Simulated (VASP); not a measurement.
# Si2Mo (I4/mmm) in VASP: a series of runs

Si2Mo is run at these levels: PBE; tasks: single point.

All numbers are computed with VASP 6.6.1; they aren't measurements. Logs are shortened: lines on timing, memory, paths and dates and some standing lists are left out, and cuts for length are marked.

## Step 1: The cell of the first run

The structure is tetragonal, space group I4/mmm (No. 139). The conventional cell has a = 3.362 Å, b = 3.362 Å, c = 7.660 Å, α = 90.00°, β = 90.00°, γ = 90.00°. Within 3.4 Å of Si (site symmetry 4mm) lie 9 Si at 2.52 to 3.36 Å and 5 Mo at 2.57 to 2.69 Å. Mo (site symmetry 4/mmm) has 10 Si at 2.57 to 2.69 Å and 4 Mo at 3.36 Å within 3.4 Å.

## Step 2: Single point, PBE (biaxial strain in the a-b plane: +4.5 %)

INCAR reads:

```
SYSTEM = Si2Mo
  PREC = Accurate
  ENCUT = 520
  EDIFF = 1E-6
  ISMEAR = 0
  SIGMA = 0.1
  LREAL = .False.
  LASPH = .True.
  NELM = 100
  ALGO = Normal
  ISIF = 2
  LWAVE = .False.
  LCHARG = .False.
  GGA = PE
  NBANDS = 31
```

KPOINTS reads:

```
Automatic mesh
0
Gamma
  12 12 6
  0 0 0
```

POSCAR reads:

```
Si2Mo
1.0
    3.3616054943      0.0000000000      0.0000000000
    0.0000000000      3.3616054943      0.0000000000
    0.0000000000      0.0000000000      7.6604484709
Si Mo
4 2
Direct
    0.0000000000      0.0000000000      0.3355718761
    0.5000000000      0.5000000000      0.1644281239
    0.5000000000      0.5000000000      0.8355718761
    0.0000000000      0.0000000000      0.6644281239
    0.0000000000      0.0000000000      0.0000000000
    0.5000000000      0.5000000000      0.5000000000
```

Potentials or basis: VASP PAW PBE potentials, release 64 (Si, Mo_sv).

Command:

```
> cat potpaw_PBE.64/Si/POTCAR potpaw_PBE.64/Mo_sv/POTCAR > POTCAR
> mpirun -np 1 vasp_std > vasp.out
```

OUTCAR:

```text
SYSTEM = Si2Mo
   PREC = Accurate
   ENCUT = 520
   EDIFF = 1E-6
   ISMEAR = 0
   LREAL = .False.
   LASPH = .True.
   NELM = 100
   ISIF = 2
   GGA = PE

 ion  position               nearest neighbor table
   1  0.000  0.000  0.336-   4 2.52   5 2.57   6 2.69   6 2.69   6 2.69   6 2.69   2 2.71   2 2.71
                             2 2.71   2 2.71
   2  0.500  0.500  0.164-   3 2.52   6 2.57   5 2.69   5 2.69   5 2.69   5 2.69   1 2.71   1 2.71
                             1 2.71   1 2.71
   3  0.500  0.500  0.836-   2 2.52   6 2.57   5 2.69   5 2.69   5 2.69   5 2.69   4 2.71   4 2.71
                             4 2.71   4 2.71
   4  0.000  0.000  0.664-   1 2.52   5 2.57   6 2.69   6 2.69   6 2.69   6 2.69   3 2.71   3 2.71
                             3 2.71   3 2.71
   5  0.000  0.000  0.000-   1 2.57   4 2.57   3 2.69   2 2.69   2 2.69   3 2.69   2 2.69   3 2.69
                             2 2.69   3 2.69
   6  0.500  0.500  0.500-   2 2.57   3 2.57   1 2.69   4 2.69   1 2.69   4 2.69   1 2.69   4 2.69
                             1 2.69   4 2.69

  LATTYP: Found a simple tetragonal cell.
 ALAT       =     3.3616054943
 C/A-ratio  =     2.2788065060

  Lattice vectors:

 A1 = (   3.3616054943,   0.0000000000,   0.0000000000)
 A2 = (   0.0000000000,   3.3616054943,   0.0000000000)
 A3 = (   0.0000000000,   0.0000000000,   7.6604484709)

Analysis of symmetry for initial positions (statically):
=====================================================================
 Subroutine PRICEL returns following result:

  LATTYP: Found a body centered tetragonal cell.
 ALAT       =     3.3616054943
 C/A-ratio  =     2.2788065060

  Lattice vectors:

 A1 = (   1.6808027471,  -1.6808027471,  -3.8302242354)
 A2 = (  -1.6808027471,   1.6808027471,  -3.8302242354)
 A3 = (   1.6808027471,   1.6808027472,   3.8302242354)

   2 primitive cells build up your supercell.

 Routine SETGRP: Setting up the symmetry group for a
 simple tetragonal supercell.

 Subroutine GETGRP returns: Found 16 space group operations
 (whereof 16 operations were pure point group operations)
 out of a pool of 16 trial point group operations.

The static configuration has the point symmetry D_4h.

Analysis of symmetry for dynamics (positions and initial velocities):
=====================================================================
 Subroutine PRICEL returns following result:

  LATTYP: Found a body centered tetragonal cell.
 ALAT       =     3.3616054943
 C/A-ratio  =     2.2788065060

  Lattice vectors:

 A1 = (   1.6808027471,  -1.6808027471,  -3.8302242354)
 A2 = (  -1.6808027471,   1.6808027471,  -3.8302242354)
 A3 = (   1.6808027471,   1.6808027472,   3.8302242354)

   2 primitive cells build up your supercell.

 Routine SETGRP: Setting up the symmetry group for a
 simple tetragonal supercell.

 Subroutine GETGRP returns: Found 16 space group operations
 (whereof 16 operations were pure point group operations)
 out of a pool of 16 trial point group operations.

The dynamic configuration has the point symmetry D_4h.

 Subroutine INISYM returns: Found 16 space group operations
 (whereof 16 operations are pure point group operations),
 and found     2 'primitive' translations

----------------------------------------------------------------------------------------

                                     Primitive cell

  volume of cell :      43.2830

  direct lattice vectors                    reciprocal lattice vectors
     1.680802747 -1.680802747 -3.830224235     0.297476906  0.000000000 -0.130540660
    -1.680802747  1.680802747 -3.830224235    -0.000000000  0.297476906 -0.130540660
     1.680802747  1.680802747  3.830224235     0.297476906  0.297476906  0.000000000

  length of vectors
     4.507861294  4.507861294  4.507861294     0.324859005  0.324859005  0.420695874

  position of ions in fractional coordinates (direct lattice)
     0.664428124  0.664428124  0.000000000
     0.335571876  0.335571876  0.000000000
     0.000000000  0.000000000  0.000000000

  ion indices of the primitive-cell ions
   primitive index   ion index
                 1           1
                 2           4
                 3           5

----------------------------------------------------------------------------------------

 KPOINTS: Automatic mesh

Automatic generation of k-mesh.
 Grid dimensions read from file:
 generate k-points for:   12   12    6

 Generating k-lattice:

  Cartesian coordinates                     Fractional coordinates (reciprocal lattice)
     0.024789742  0.000000000  0.000000000     0.083333333  0.000000000  0.000000000
     0.000000000  0.024789742  0.000000000     0.000000000  0.083333333  0.000000000
     0.000000000  0.000000000  0.021756777     0.000000000  0.000000000  0.166666667

  Length of vectors
     0.024789742  0.024789742  0.021756777

  Shift w.r.t. Gamma in fractional coordinates (k-lattice)
     0.000000000  0.000000000  0.000000000

 Subroutine IBZKPT returns following result:
 ===========================================

 Found    112 irreducible k-points:

 Following reciprocal coordinates:
            Coordinates               Weight
  0.000000  0.000000  0.000000      1.000000
  0.083333  0.000000  0.000000      4.000000
  0.166667  0.000000  0.000000      4.000000
  0.250000  0.000000  0.000000      4.000000
  0.333333  0.000000  0.000000      4.000000
  0.416667  0.000000  0.000000      4.000000
[... 16 lines left out ...]
  0.333333  0.333333  0.000000      4.000000
  0.416667  0.333333  0.000000      8.000000
 [... further k-points ...]
   k-points           NKPTS =    112   k-points in BZ     NKDIM =    112   number of bands    NBANDS=     31
   number of dos      NEDOS =    301   number of ions     NIONS =      6
   total plane-waves  NPLWV =  47040
   dimension x,y,z NGX =    28 NGY =   28 NGZ =   60
   dimension x,y,z NGXF=    56 NGYF=   56 NGZF=  120
   ions per type =               4   2
   NGX,Y,Z   is equivalent  to a cutoff of  13.85, 13.85, 13.02 a.u.
   NGXF,Y,Z  is equivalent  to a cutoff of  27.69, 27.69, 26.04 a.u.
 SYSTEM =  Si2Mo
   PREC   = accura    normal or accurate (medium, high low for compatibility)
   ISTART =      0    job   : 0-new  1-cont  2-samecut
   ICHARG =      2    charge: 1-file 2-atom 10-const
   ISPIN  =      1    spin polarized calculation?
   LNONCOLLINEAR =      F non collinear calculations
   LSORBIT =      F    spin-orbit coupling
   LASPH  =      T    aspherical Exc in radial PAW
   ENCUT  =  520.0 eV  38.22 Ry    6.18 a.u.   6.25  6.25 14.24*2*pi/ulx,y,z
   NELM   =    100;   NELMIN=  2; NELMDL= -5     # of ELM steps
   EDIFF  = 0.1E-05   stopping-criterion for ELM
   LREAL  =      F    real-space projection
   EDIFFG = 0.1E-04   stopping-criterion for IOM
   NSW    =      0    number of steps for IOM
   IBRION =     -1    ionic relax: 0-MD 1-quasi-New 2-CG
   NFREE  =      0    steps in history (QN), initial steepest desc. (CG)
   ISIF   =      2    stress and relaxation
   ISYM   =      2    0-nonsym 1-usesym 2-fastsym
   POTIM  = 0.5000    time-step for ionic-motion
   TEBEG  =    0.0;   TEEND  =   0.0 temperature during run
   PSTRESS=    0.0 pullay stress
   NELECT =      44.0000    total number of electrons
   NUPDOWN=      -1.0000    fix difference up-down
   EMIN   =  10.00;   EMAX   =-10.00  energy-range for DOS
   EFERMI =   0.00;   METHOD = LEGACY
   ISMEAR =     0;   SIGMA  =   0.10  broadening in eV -4-tet -1-fermi 0-gaus
   EFERMI_NEDOS =   21; number of points for ismear=-14 and -15
   IALGO  =     38    algorithm
   IMIX   =      4    mixing-type and parameters
     AMIX     =   0.40;   BMIX     =  1.00
     AMIX_MAG =   1.60;   BMIX_MAG =  1.00
  volume/ion in A,a.u.               =      14.43        97.36
  Fermi-wavevector in a.u.,A,eV,Ry     =   1.306501  2.468929 23.224404  1.706946
  Thomas-Fermi vector in A             =   2.437299
   LORBIT       =      0    0 simple, 1 ext, 2 COOP (PROOUT), +10 PAW based schemes
   GGA     = PE    functional components
   LHFCALC =     F    Hartree Fock is set to
   AEXX    =    0.0000 exact exchange contribution
   IVDW    =     0    specifies the selected vdW correction
   LEPSILON=     F    determine dielectric tensor
   LRPA    =     F    only Hartree local field effects (RPA)
 non-spin polarized calculation
 Gauss-broadening in eV      SIGMA  =   0.10
  energy-cutoff  :      520.00
  volume of cell :       86.57
 maximum number of plane-waves:      2354
 NGX is ok and might be reduce to    28

 number of electron      43.9999997 magnetization

 Free energy of the ion-electron system (eV)
  ---------------------------------------------------
  ext. energy  EPLUGINS =         0.00000000
  ---------------------------------------------------
  free energy    TOTEN  =       -46.07026040 eV

  energy without entropy =      -46.06766460  energy(sigma->0) =      -46.06896250

 E-fermi :  10.9573     XC(G=0): -12.0721

 val. band max:       10.9343317458   @ k =   0.0833   0.0000   0.3333
 cond. band min:      11.0056793590   @ k =   0.1667   0.1667   0.0000
 fundamental gap:      0.0713476132
 Fermi energy:        10.9573006314

 k-point     1 :       0.0000    0.0000    0.0000
  band No.  band energies     occupation
      1     -49.6524      2.00000
      2     -49.6519      2.00000
      3     -23.7658      2.00000
      4     -23.7658      2.00000
      5     -23.7637      2.00000
      6     -23.7637      2.00000
[... 23 lines left out ...]
     30      15.7623      0.00000
     31      16.1388      0.00000

 k-point     2 :       0.0833    0.0000    0.0000
  band No.  band energies     occupation
      1     -49.6518      2.00000
      2     -49.6512      2.00000
      3     -23.7759      2.00000
      4     -23.7740      2.00000
      5     -23.7647      2.00000
      6     -23.7628      2.00000
[... 23 lines left out ...]
     30      16.0119      0.00000
     31      16.0964      0.00000

 k-point     3 :       0.1667    0.0000    0.0000
  band No.  band energies     occupation
      1     -49.6501      2.00000
      2     -49.6496      2.00000
      3     -23.8035      2.00000
      4     -23.8018      2.00000
      5     -23.7619      2.00000
      6     -23.7602      2.00000
[... 23 lines left out ...]
     30      15.9106      0.00000
     31      15.9701      0.00000

 k-point     4 :       0.2500    0.0000    0.0000
  band No.  band energies     occupation
      1     -49.6477      2.00000
      2     -49.6473      2.00000
      3     -23.8409      2.00000
      4     -23.8396      2.00000
      5     -23.7581      2.00000
      6     -23.7567      2.00000
[... 23 lines left out ...]
     30      16.1760      0.00000
     31      16.7588      0.00000

 k-point     5 :       0.3333    0.0000    0.0000
  band No.  band energies     occupation
      1     -49.6454      2.00000
      2     -49.6451      2.00000
      3     -23.8780      2.00000
      4     -23.8772      2.00000
      5     -23.7542      2.00000
      6     -23.7532      2.00000
[... 23 lines left out ...]
     30      15.9048      0.00000
     31      16.1821      0.00000
[... 542 lines left out ...]
     30      15.5994      0.00000
     31      15.8231      0.00000

 k-point    22 :       0.5000    0.2500    0.0000
  band No.  band energies     occupation
      1     -49.6384      2.00000
      2     -49.6384      2.00000
      3     -23.9035      2.00000
      4     -23.9035      2.00000
      5     -23.8215      2.00000
      6     -23.8215      2.00000
[... 23 lines left out ...]
     30      15.3258      0.00000
     31      16.6768      0.00000

 k-point    23 :       0.3333    0.3333    0.0000
  band No.  band energies     occupation
      1     -49.6385      2.00000
      2     -49.6384      2.00000
      3     -23.8650      2.00000
      4     -23.8625      2.00000
      5     -23.8621      2.00000
      6     -23.8587      2.00000
[... 23 lines left out ...]
     30      14.9551      0.00000
     31      16.1140      0.00000

 k-point    24 :       0.4167    0.3333    0.0000
  band No.  band energies     occupation
      1     -49.6368      2.00000
      2     -49.6368      2.00000
      3     -23.8884      2.00000
      4     -23.8883      2.00000
      5     -23.8584      2.00000
      6     -23.8580      2.00000
[... 23 lines left out ...]
     30      15.4263      0.00000
     31      16.0297      0.00000

 [... further k-points ...]
[... 5 lines left out ...]
  --------------------------------------------------------------------------------------
  -------------------------------------------------------------------------------------
  Total       -8.9472923     -8.9472923      3.7821932      0.0000000      0.0000000     -0.0000000
  in kB     -165.5977855   -165.5977855     70.0013800      0.0000000      0.0000000     -0.0000000
  external PRESSURE =     -87.0647303 kB  Pullay stress =       0.0000000 kB

 VOLUME and BASIS-vectors are now :
 -----------------------------------------------------------------------------
  energy-cutoff  :      520.00
  volume of cell :       86.57
      direct lattice vectors                 reciprocal lattice vectors
     3.361605494  0.000000000  0.000000000     0.297476906  0.000000000  0.000000000
     0.000000000  3.361605494  0.000000000     0.000000000  0.297476906  0.000000000
     0.000000000  0.000000000  7.660448471     0.000000000  0.000000000  0.130540660

 POSITION                                       TOTAL-FORCE (eV/Angst)
 -----------------------------------------------------------------------------------
      0.00000      0.00000      2.57063        -0.000000      0.000000     -0.008723
      1.68080      1.68080      1.25959         0.000000      0.000000      0.008723
      1.68080      1.68080      6.40086         0.000000      0.000000     -0.008723
      0.00000      0.00000      5.08982         0.000000      0.000000      0.008723
      0.00000      0.00000      0.00000         0.000000     -0.000000     -0.000000
      1.68080      1.68080      3.83022        -0.000000     -0.000000     -0.000000
 -----------------------------------------------------------------------------------
    total drift:                               -0.000000      0.000000      0.000000

  FREE ENERGIE OF THE ION-ELECTRON SYSTEM (eV)
  ---------------------------------------------------
  free  energy   TOTEN  =       -46.0702603985 eV

  energy  without entropy=      -46.0676645977  energy(sigma->0) =      -46.06896250
```

Wall time 2.2 min (1 thread of Intel Xeon 6975P-C (Granite Rapids), shared host); peak memory 0.37 GiB.

What came out:

* Free energy: -46.0703 eV
* Pressure: -8.7 GPa
* Largest force: 0.009 eV/Å
* Band gap on the k mesh: zero (bands 22 and 23 overlap by 0.59 eV)

Forces on the atoms (eV/Å):
```
Si   0.000  0.000 -0.009
Si   0.000  0.000  0.009
Si   0.000  0.000 -0.009
Si   0.000  0.000  0.009
Mo   0.000  0.000  0.000
Mo   0.000  0.000  0.000
```

Stress tensor (GPa, compression positive):
```
-16.56   0.00   0.00
  0.00 -16.56   0.00
  0.00   0.00   7.00
```

Caveat: the cell differs from its parent crystal (biaxial strain in the a-b plane: +4.5 %); the stress differs along the axes, from -17 to 7 GPa.

[end of part 1 of 2]

The gap in the log of VASP goes by the Fermi energy; the results here count the filled bands.